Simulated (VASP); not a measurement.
Set up this calculation in VASP 6.6.1, as the native input.

```
Task                    : single point
Functional              : PBE
Potentials or basis     : VASP PAW PBE potentials, release 64 (Ti_sv, Na_sv, F)
Cutoff                  : 970 eV
k mesh                  : 7 × 7 × 3
Occupations             : fermi-dirac, width 0.1 eV
Spin                    : no spin polarisation
Hubbard terms           : Ti d U = 6.64 eV
Dipole correction       : no
k mesh for the DOS      : 11 × 11 × 5
Mended                  : yes
Occupations for the DOS : tetrahedron
Further INCAR settings  : ALGO = Normal; EDIFF = 1e-06
```

NaTiF2:

```
Ti Na F
1.0
     1.55299    2.63707   -0.00107
    -1.55842    2.64020    0.00695
    -1.57246    0.88782    6.19572
Ti Na F
1 1 2
Direct
  0.00180 0.99760 0.00303
  0.47828 0.98728 0.51647
  0.23116 0.45742 0.81215
  0.72958 0.57244 0.18379
```

One way to write it, as run:

POSCAR

```
NaTiF2
1.0
    1.5529880000      2.6370660000     -0.0010690000
   -1.5584230000      2.6402040000      0.0069460000
   -1.5724610000      0.8878210000      6.1957200000
Ti Na F
1 1 2
Direct
    0.0017990000      0.9975990000      0.0030320000
    0.4782790000      0.9872830000      0.5164720000
    0.2311600000      0.4574230000      0.8121520000
    0.7295780000      0.5724440000      0.1837850000
```

INCAR.step1

```
PREC = Accurate
ENCUT = 970
EDIFF = 1E-6
ISMEAR = -1
SIGMA = 0.1
LREAL = False
LASPH = True
NELM = 200
ALGO = Normal
ISIF = 2
LWAVE = False
LCHARG = True
LMAXMIX = 4
LDAU = True
LDAUTYPE = 2
LDAUL = 2 -1 -1
LDAUU = 6.64 0 0
LDAUJ = 0 0 0
LDAUPRINT = 1
GGA = PE
NBANDS = 26
GGA_COMPAT = False
NEDOS = 2001
LORBIT = 11
```

KPOINTS.step1

```
Automatic mesh
0
Gamma
  7 7 3
```

INCAR.step2

```
PREC = Accurate
ENCUT = 970
EDIFF = 1E-6
ISMEAR = -5
SIGMA = 0.1
LREAL = False
LASPH = True
NELM = 200
ALGO = Normal
ISIF = 2
LWAVE = False
LCHARG = False
LMAXMIX = 4
LDAU = True
LDAUTYPE = 2
LDAUL = 2 -1 -1
LDAUU = 6.64 0 0
LDAUJ = 0 0 0
LDAUPRINT = 1
GGA = PE
LORBIT = 11
NEDOS = 1001
ICHARG = 11
GGA_COMPAT = False
```

KPOINTS.step2

```
Automatic mesh
0
Gamma
  11 11 5
```

Potentials or basis: VASP PAW PBE potentials, release 64 (Ti_sv, Na_sv, F).

Run with:

```sh
$ cat potpaw_PBE.64/Ti_sv/POTCAR potpaw_PBE.64/Na_sv/POTCAR potpaw_PBE.64/F/POTCAR > POTCAR
$ cp INCAR.step1 INCAR
$ cp KPOINTS.step1 KPOINTS
$ mpirun -np 1 vasp_std > vasp.out
$ cp INCAR.step2 INCAR
$ cp KPOINTS.step2 KPOINTS
$ mpirun -np 1 vasp_std > vasp.out
```

Results of the run:

```yaml
Valence_electrons_inside_the_program's_atomic_spheres: Ti 10.22; Na 7.55; F 6.13, 6.14
```

Caveat: an odd number of electrons without spin polarisation forces a metal; a magnetic or distorted state may lie lower; U without spin polarisation on a metal has little footing.

Run time: 7.2 min on 1 thread of Intel(R) Xeon(R) 6975P-C (Granite Rapids) (shared host), peak memory 0.87 GiB.
